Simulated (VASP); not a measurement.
# BAs in VASP: settings compared

Aim: see how the results for BAs move with the level of theory and the settings. Levels: PBE, PBE-based screened hybrid with 25 % exact exchange. Tasks: single point.

All numbers are computed with VASP 6.6.1; they aren't measurements. Logs are shortened: lines on timing, memory, paths and dates and some standing lists are left out, and cuts for length are marked.

### 1 The cell of the first run

The typed cell holds 2 atoms: a = 3.378 Å, b = 3.378 Å, c = 3.378 Å, α = 60.00°, β = 60.00°, γ = 60.00°.

### 2 Single point, PBE (atoms moved at random)

INCAR

```
  PREC = Accurate
  ENCUT = 520
  EDIFF = 1E-7
  ISMEAR = -1
  SIGMA = 0.05
  LREAL = False
  LASPH = True
  NELM = 100
  ALGO = Normal
  ISIF = 2
  LWAVE = False
  LCHARG = False
  GGA = PE
  NBANDS = 11
```

KPOINTS

```
regular mesh
0
Gamma
  10 10 10
```

POSCAR

```
BAs
1.0
    0.0000000000      2.3885000000      2.3885000000
    2.3885000000      0.0000000000      2.3885000000
    2.3885000000      2.3885000000      0.0000000000
As B
1 1
Direct
    0.7496230000      0.7495860000      0.7316970000
    0.0033120000     -0.0222670000     -0.0148580000
```

Potentials or basis: VASP PAW PBE potentials, release 64 (As, B).

Run with:

```console
> cat potpaw_PBE.64/As/POTCAR potpaw_PBE.64/B/POTCAR > POTCAR
> mpirun -np 1 vasp_std > vasp.out
```

OUTCAR:

```text
PREC = Accurate
   ENCUT = 520
   EDIFF = 1E-7
   ISMEAR = -1
   LREAL = False
   LASPH = True
   NELM = 100
   ISIF = 2
   GGA = PE

 ion  position               nearest neighbor table
   1  0.750  0.750  0.732-   2 2.03   2 2.06   2 2.06   2 2.13
   2  0.003  0.978  0.985-   1 2.03   1 2.06   1 2.06   1 2.13

  LATTYP: Found a face centered cubic cell.
 ALAT       =     4.7770000000

  Lattice vectors:

 A1 = (   0.0000000000,   2.3885000000,   2.3885000000)
 A2 = (   2.3885000000,   0.0000000000,   2.3885000000)
 A3 = (   2.3885000000,   2.3885000000,   0.0000000000)

Analysis of symmetry for initial positions (statically):
=====================================================================
 Subroutine PRICEL returns:
 Original cell was already a primitive cell.

 Routine SETGRP: Setting up the symmetry group for a
 face centered cubic supercell.

 Subroutine GETGRP returns: Found  1 space group operations
 (whereof  1 operations were pure point group operations)
 out of a pool of 48 trial point group operations.

The static configuration has the point symmetry C_1 .

Analysis of symmetry for dynamics (positions and initial velocities):
=====================================================================
 Subroutine PRICEL returns:
 Original cell was already a primitive cell.

 Routine SETGRP: Setting up the symmetry group for a
 face centered cubic supercell.

 Subroutine GETGRP returns: Found  1 space group operations
 (whereof  1 operations were pure point group operations)
 out of a pool of 48 trial point group operations.

The dynamic configuration has the point symmetry C_1 .

 Subroutine INISYM returns: Found  1 space group operations
 (whereof  1 operations are pure point group operations),
 and found     1 'primitive' translations

----------------------------------------------------------------------------------------

                                     Primitive cell

  volume of cell :      27.2525

  direct lattice vectors                    reciprocal lattice vectors
     0.000000000  2.388500000  2.388500000    -0.209336404  0.209336404  0.209336404
     2.388500000  0.000000000  2.388500000     0.209336404 -0.209336404  0.209336404
     2.388500000  2.388500000  0.000000000     0.209336404  0.209336404 -0.209336404

  length of vectors
     3.377849094  3.377849094  3.377849094     0.362581287  0.362581287  0.362581287

  position of ions in fractional coordinates (direct lattice)
     0.749623000  0.749586000  0.731697000
     0.003312000  0.977733000  0.985142000

  ion indices of the primitive-cell ions
   primitive index   ion index
                 1           1
                 2           2

----------------------------------------------------------------------------------------

 KPOINTS: regular mesh

Automatic generation of k-mesh.
 Grid dimensions read from file:
 generate k-points for:   10   10   10

 Generating k-lattice:

  Cartesian coordinates                     Fractional coordinates (reciprocal lattice)
    -0.020933640  0.020933640  0.020933640     0.100000000  0.000000000  0.000000000
     0.020933640 -0.020933640  0.020933640     0.000000000  0.100000000  0.000000000
     0.020933640  0.020933640 -0.020933640     0.000000000  0.000000000  0.100000000

  Length of vectors
     0.036258129  0.036258129  0.036258129

  Shift w.r.t. Gamma in fractional coordinates (k-lattice)
     0.000000000  0.000000000  0.000000000

 Subroutine IBZKPT returns following result:
 ===========================================

 Found    504 irreducible k-points:

 Following reciprocal coordinates:
            Coordinates               Weight
  0.000000  0.000000  0.000000      1.000000
  0.100000  0.000000  0.000000      2.000000
  0.000000  0.100000  0.000000      2.000000
  0.000000  0.000000  0.100000      2.000000
  0.100000  0.100000  0.100000      2.000000
  0.200000  0.000000  0.000000      2.000000
[... 16 lines left out ...]
  0.000000  0.100000  0.100000      2.000000
  0.100000  0.000000  0.100000      2.000000
 [... further k-points ...]
   k-points           NKPTS =    504   k-points in BZ     NKDIM =    504   number of bands    NBANDS=     11
   number of dos      NEDOS =    301   number of ions     NIONS =      2
   total plane-waves  NPLWV =  21952
   dimension x,y,z NGX =    28 NGY =   28 NGZ =   28
   dimension x,y,z NGXF=    56 NGYF=   56 NGZF=   56
   ions per type =               1   1
   NGX,Y,Z   is equivalent  to a cutoff of  13.78, 13.78, 13.78 a.u.
   NGXF,Y,Z  is equivalent  to a cutoff of  27.56, 27.56, 27.56 a.u.
 SYSTEM =  unknown system
   PREC   = accura    normal or accurate (medium, high low for compatibility)
   ISTART =      0    job   : 0-new  1-cont  2-samecut
   ICHARG =      2    charge: 1-file 2-atom 10-const
   ISPIN  =      1    spin polarized calculation?
   LNONCOLLINEAR =      F non collinear calculations
   LSORBIT =      F    spin-orbit coupling
   LASPH  =      T    aspherical Exc in radial PAW
   ENCUT  =  520.0 eV  38.22 Ry    6.18 a.u.   6.28  6.28  6.28*2*pi/ulx,y,z
   NELM   =    100;   NELMIN=  2; NELMDL= -5     # of ELM steps
   EDIFF  = 0.1E-06   stopping-criterion for ELM
   LREAL  =      F    real-space projection
   EDIFFG = 0.1E-05   stopping-criterion for IOM
   NSW    =      0    number of steps for IOM
   IBRION =     -1    ionic relax: 0-MD 1-quasi-New 2-CG
   NFREE  =      0    steps in history (QN), initial steepest desc. (CG)
   ISIF   =      2    stress and relaxation
   ISYM   =      2    0-nonsym 1-usesym 2-fastsym
   POTIM  = 0.5000    time-step for ionic-motion
   TEBEG  =    0.0;   TEEND  =   0.0 temperature during run
   PSTRESS=    0.0 pullay stress
   NELECT =       8.0000    total number of electrons
   NUPDOWN=      -1.0000    fix difference up-down
   EMIN   =  10.00;   EMAX   =-10.00  energy-range for DOS
   EFERMI =   0.00;   METHOD = LEGACY
   ISMEAR =    -1;   SIGMA  =   0.05  broadening in eV -4-tet -1-fermi 0-gaus
   EFERMI_NEDOS =   21; number of points for ismear=-14 and -15
   IALGO  =     38    algorithm
   IMIX   =      4    mixing-type and parameters
     AMIX     =   0.40;   BMIX     =  1.00
     AMIX_MAG =   1.60;   BMIX_MAG =  1.00
  volume/ion in A,a.u.               =      13.63        91.95
  Fermi-wavevector in a.u.,A,eV,Ry     =   1.088018  2.056057 16.106360  1.183784
  Thomas-Fermi vector in A             =   2.224191
   LORBIT       =      0    0 simple, 1 ext, 2 COOP (PROOUT), +10 PAW based schemes
   GGA     = PE    functional components
[... 5 lines left out ...]
 non-spin polarized calculation
  energy-cutoff  :      520.00
  volume of cell :       27.25
 maximum number of plane-waves:       754
 NGX is ok and might be reduce to    28
   NGX = 13   NGY = 13   NGZ = 13

 number of electron       8.0000000 magnetization

 Free energy of the ion-electron system (eV)
  ---------------------------------------------------
  ext. energy  EPLUGINS =         0.00000000
  ---------------------------------------------------
  free energy    TOTEN  =       -11.37339970 eV

  energy without entropy =      -11.37339405  energy(sigma->0) =      -11.37339688

 E-fermi :   6.9091     XC(G=0): -10.5848

 val. band max:        6.6294853458   @ k =   0.0000   0.0000   0.0000
 cond. band min:       7.2774484096   @ k =   0.0000   0.4000   0.4000
 fundamental gap:      0.6479630637
 Fermi energy:         6.9091072603

 k-point     1 :       0.0000    0.0000    0.0000
  band No.  band energies     occupation
      1      -9.2797      2.00000
      2       5.7506      2.00000
      3       6.0144      2.00000
      4       6.6295      1.99258
      5       9.0247      0.00000
      6       9.4769      0.00000
      7       9.6923      0.00000
      8      10.8083      0.00000
      9      15.6975      0.00000
     10      19.0745      0.00000
     11      19.0769      0.00000

 k-point     2 :       0.1000    0.0000    0.0000
  band No.  band energies     occupation
      1      -9.1154      2.00000
      2       4.6403      2.00000
      3       5.5401      2.00000
      4       6.2126      2.00000
      5       9.3568      0.00000
      6       9.7131      0.00000
      7      10.0708      0.00000
      8      11.6824      0.00000
      9      16.3311      0.00000
     10      17.9855      0.00000
     11      18.0192      0.00000

 k-point     3 :       0.0000    0.1000    0.0000
  band No.  band energies     occupation
      1      -9.1170      2.00000
      2       5.0237      2.00000
      3       5.5243      2.00000
      4       5.7508      2.00000
      5       9.3610      0.00000
      6       9.8108      0.00000
      7      10.0262      0.00000
      8      11.6792      0.00000
      9      16.3531      0.00000
     10      18.0785      0.00000
     11      18.0877      0.00000

 k-point     4 :       0.0000    0.0000    0.1000
  band No.  band energies     occupation
      1      -9.1155      2.00000
      2       4.6439      2.00000
      3       5.5368      2.00000
      4       6.2117      2.00000
      5       9.3552      0.00000
      6       9.7140      0.00000
      7      10.0718      0.00000
      8      11.6823      0.00000
      9      16.3311      0.00000
     10      17.9866      0.00000
     11      18.0198      0.00000
[... 239 lines left out ...]
 k-point    22 :       0.1000    0.1000    0.0000
  band No.  band energies     occupation
      1      -9.0608      2.00000
      2       4.9320      2.00000
      3       5.1507      2.00000
      4       5.6218      2.00000
      5       8.8595      0.00000
      6      10.3736      0.00000
      7      10.6227      0.00000
      8      11.5689      0.00000
      9      16.5108      0.00000
     10      16.8251      0.00000
     11      19.3132      0.00000

 k-point    23 :       0.0000    0.1000    0.1000
  band No.  band energies     occupation
      1      -9.0608      2.00000
      2       4.9347      2.00000
      3       5.1479      2.00000
      4       5.6215      2.00000
      5       8.8601      0.00000
      6      10.3716      0.00000
      7      10.6246      0.00000
      8      11.5689      0.00000
      9      16.5096      0.00000
     10      16.8264      0.00000
     11      19.3132      0.00000

 k-point    24 :       0.1000    0.0000    0.1000
  band No.  band energies     occupation
      1      -9.0608      2.00000
      2       4.8679      2.00000
      3       5.2141      2.00000
      4       5.6317      2.00000
      5       8.8421      0.00000
      6      10.4863      0.00000
      7      10.5156      0.00000
      8      11.5676      0.00000
      9      16.5574      0.00000
     10      16.7774      0.00000
     11      19.3147      0.00000

 [... further k-points ...]
[... 5 lines left out ...]
  --------------------------------------------------------------------------------------
  -------------------------------------------------------------------------------------
  Total        0.6177574      0.6438269      0.6185585      0.3132915      0.3180104     -0.0798758
  in kB       36.3180736     37.8507046     36.3651722     18.4184660     18.6958933     -4.6959159
  external PRESSURE =      36.8446501 kB  Pullay stress =       0.0000000 kB

 VOLUME and BASIS-vectors are now :
 -----------------------------------------------------------------------------
  energy-cutoff  :      520.00
  volume of cell :       27.25
      direct lattice vectors                 reciprocal lattice vectors
     0.000000000  2.388500000  2.388500000    -0.209336404  0.209336404  0.209336404
     2.388500000  0.000000000  2.388500000     0.209336404 -0.209336404  0.209336404
     2.388500000  2.388500000  0.000000000     0.209336404  0.209336404 -0.209336404

 POSITION                                       TOTAL-FORCE (eV/Angst)
 -----------------------------------------------------------------------------------
      3.53804      3.53813      3.58086        -0.704838      0.196785     -0.694642
      4.68833      2.36092      2.34323         0.704838     -0.196785      0.694642
 -----------------------------------------------------------------------------------
    total drift:                                0.000004      0.000000      0.000004

  FREE ENERGIE OF THE ION-ELECTRON SYSTEM (eV)
  ---------------------------------------------------
  free  energy   TOTEN  =       -11.3733997006 eV

  energy  without entropy=      -11.3733940509  energy(sigma->0) =      -11.37339688
```

Wall time 4.7 min (1 thread of Intel Xeon 8259CL, shared host); peak memory 0.29 GiB.

What came out:

- Free energy: -11.3734 eV
- Pressure: 3.7 GPa
- Largest force: 1.009 eV/Å
- Band gap on the k mesh: 0.65 eV (least direct gap 2.40 eV)

Forces on the atoms (eV/Å):
```
As  -0.705  0.197 -0.695
B    0.705 -0.197  0.695
```

Stress tensor (GPa, compression positive):
```
 3.63  1.84 -0.47
 1.84  3.79  1.87
-0.47  1.87  3.64
```

Levels at points of the mesh, in eV from the valence-band top:
```tsv
k point	band 2	band 3	band 4	band 5	band 6	band 7
(0.00, 0.00, 0.00)	-0.88	-0.62	0.00	2.40	2.85	3.06
(0.50, 0.00, 0.00)	-9.33	-2.60	-2.02	2.19	3.88	4.72
(0.00, 0.50, 0.00)	-9.06	-2.49	-2.28	2.09	4.01	4.31
(0.00, 0.00, 0.50)	-9.33	-2.60	-2.02	2.18	3.88	4.71
(0.50, 0.50, 0.50)	-9.45	-2.51	-2.07	2.24	4.04	4.68
(0.50, 0.50, 0.00)	-9.03	-4.68	-4.48	0.79	1.05	10.76
(0.00, 0.50, 0.50)	-9.03	-4.68	-4.48	0.79	1.05	10.75
(0.50, 0.00, 0.50)	-9.04	-4.62	-4.53	0.88	0.95	10.84
```

Caveat: the cell differs from its parent crystal (atoms moved at random); the cell stands under pressure; semilocal functionals underestimate gaps, and a narrow one can read as zero; forces of over 1 eV/Å act on the atoms, so gaps and moduli don't describe the material at rest.

### 3 Single point, PBE-based screened hybrid with 25 % exact exchange

This run uses another cell than the first one, of 12.81 Å³/atom.

POSCAR

```
BAs
1.0
    0.0000000000      2.3397414207      2.3397414207
    2.3397414207      0.0000000000      2.3397414207
    2.3397414207      2.3397414207      0.0000000000
As B
1 1
Direct
    0.7500000000      0.7500000000      0.7500000000
    0.0000000000      0.0000000000      0.0000000000
```

INCAR.step1

```
SYSTEM = BAs
PREC = Accurate ; ENCUT = 420
EDIFF = 1E-5 ; ISMEAR = -1
SIGMA = 0.05 ; LREAL = .FALSE.
LASPH = .TRUE. ; NELM = 120
ALGO = Normal ; ISIF = 2
LWAVE = .TRUE. ; GGA = PE
NBANDS = 11 ; GGA_COMPAT = .FALSE.
```

INCAR.step2

```
SYSTEM = BAs
PREC = Accurate ; ENCUT = 420
EDIFF = 1E-6 ; ISMEAR = -1
SIGMA = 0.05 ; LREAL = .FALSE.
LASPH = .TRUE. ; NELM = 120
ALGO = Normal ; ISIF = 2
LWAVE = .FALSE. ; LCHARG = .TRUE.
GGA = PE ; LHFCALC = .TRUE.
AEXX = 0.25 ; HFSCREEN = 0.3
PRECFOCK = Normal ; LELF = .TRUE.
LVHAR = .TRUE. ; ISTART = 1
NBANDS = 11 ; GGA_COMPAT = .FALSE.
```

KPOINTS

```
Automatic mesh
0
G
  5 5 5
  0 0 0
```

Potentials or basis: VASP PAW PBE potentials, release 64 (As, B).

Run with:

```console
> cat potpaw_PBE.64/As/POTCAR potpaw_PBE.64/B/POTCAR > POTCAR
> cp INCAR.step1 INCAR
> mpirun -np 1 vasp_std > vasp.out
> cp INCAR.step2 INCAR
> mpirun -np 1 vasp_std > vasp.out
```

OUTCAR:

```text
SYSTEM = BAs
   PREC = Accurate
   ENCUT = 420
   EDIFF = 1E-6
   ISMEAR = -1
   LREAL = .FALSE.
   LASPH = .TRUE.
   NELM = 120
   ISIF = 2
   GGA = PE
   LHFCALC = .TRUE.
   AEXX = 0.25
   HFSCREEN = 0.3
   PRECFOCK = Normal
   ISTART = 1

 ion  position               nearest neighbor table
   1  0.750  0.750  0.750-   2 2.03   2 2.03   2 2.03   2 2.03
   2  0.000  0.000  0.000-   1 2.03   1 2.03   1 2.03   1 2.03

  LATTYP: Found a face centered cubic cell.
 ALAT       =     4.6794828414

[... 319 lines left out ...]

------------------------ aborting loop because EDIFF is reached ----------------------------------------

  FORCE on cell =-STRESS in cart. coord.  units (eV):
  Direction    XX          YY          ZZ          XY          YZ          ZX
  --------------------------------------------------------------------------------------
  -------------------------------------------------------------------------------------
  Total        1.6223870      1.6223870      1.6223870      0.0000000     -0.0000000     -0.0000000
  in kB      101.4685506    101.4685506    101.4685506      0.0000000     -0.0000000     -0.0000000
  external PRESSURE =     101.4685506 kB  Pullay stress =       0.0000000 kB

 VOLUME and BASIS-vectors are now :
 -----------------------------------------------------------------------------
  energy-cutoff  :      420.00
  volume of cell :       25.62
      direct lattice vectors                 reciprocal lattice vectors
     0.000000000  2.339741421  2.339741421    -0.213698828  0.213698828  0.213698828
     2.339741421  0.000000000  2.339741421     0.213698828 -0.213698828  0.213698828
     2.339741421  2.339741421  0.000000000     0.213698828  0.213698828 -0.213698828

 POSITION                                       TOTAL-FORCE (eV/Angst)
 -----------------------------------------------------------------------------------
      3.50961      3.50961      3.50961         0.000000     -0.000000     -0.000000
      0.00000      0.00000      0.00000        -0.000000      0.000000      0.000000
 -----------------------------------------------------------------------------------
    total drift:                               -0.000000     -0.000000     -0.000000

  FREE ENERGIE OF THE ION-ELECTRON SYSTEM (eV)
  ---------------------------------------------------
  free  energy   TOTEN  =       -12.8122290739 eV

  energy  without entropy=      -12.8122290619  energy(sigma->0) =      -12.81222907
```

OUTCAR.step1:

```text
SYSTEM = BAs
   PREC = Accurate
   ENCUT = 420
   EDIFF = 1E-5
   ISMEAR = -1
   LREAL = .FALSE.
[... 345 lines left out ...]
      3.50961      3.50961      3.50961         0.000000      0.000000      0.000000
      0.00000      0.00000      0.00000        -0.000000     -0.000000     -0.000000
 -----------------------------------------------------------------------------------
    total drift:                               -0.000000     -0.000000     -0.000000

  FREE ENERGIE OF THE ION-ELECTRON SYSTEM (eV)
  ---------------------------------------------------
  free  energy   TOTEN  =       -11.2629968285 eV

  energy  without entropy=      -11.2629955003  energy(sigma->0) =      -11.26299616
```

Run time: 81 s. Hardware: 1 thread of Intel Xeon 6975P-C (Granite Rapids), shared host; peak memory 0.24 GiB.

What came out:

```yaml
Free_energy: -12.8122 eV
Pressure: 10.1 GPa
Band_gap_on_the_k_mesh: 1.61 eV (least direct gap 4.02 eV)
```

Caveat: the k points lie up to 0.47 Å⁻¹ apart; the PAW data sets were made with another functional, which shifts forces and pressure a little; an odd mesh through Γ misses points on the zone boundary, where band edges can lie.
